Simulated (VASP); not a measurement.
Runs of VASP 6.6.1 on MnS. The structure is that of space group Pm-3m (No. 221), or close to it. The cells are those of the table. 

| cell | gap on the mesh (eV) | pressure (GPa) | moment (μB) |
| --- | --- | --- | --- |
| a = 3.160 Å, 2 atoms | none | -19.6 | 3.43 |
| a = 3.140 Å, 2 atoms | none | -19.7 | (b) |
| a = 3.057 Å, 2 atoms | none | (a) | 3.03 |
| a = 3.078 Å, 2 atoms | none | -18.5 | 3.10 |
| a = 3.120 Å, 2 atoms | none | -19.5 | 3.24 |

Alike in all rows: task single point; level LDA; potentials or basis VASP PAW LDA potentials, release 64 (Mn_pv, S); spin collinear, ferromagnetic start; k mesh 7 × 7 × 7; cutoff (eV) 500; smearing methfessel-paxton 0.3 eV.

Task: Fill in the values left out.

Result: (a) -17.7; (b) 3.32.

Caveats: the cell stands under tension; a cell with one magnetic atom can't hold antiferromagnetic order, which such compounds often take; semilocal functionals often make such compounds metallic where correlation or magnetic order opens a gap, which also shifts bond lengths.

A gap of «none» marks levels without a gap at the run's occupations.

Time and hardware: 5 timed runs behind this (LDA single point; inputs of 2 atoms) took 9.9 to 26 s of wall time each (median 14 s), on one MPI rank of Intel Xeon (Emerald Rapids) or Intel Xeon 8481C. Launch command: `mpirun -np 1 vasp_std > vasp.out`. The hosts were shared with other jobs.
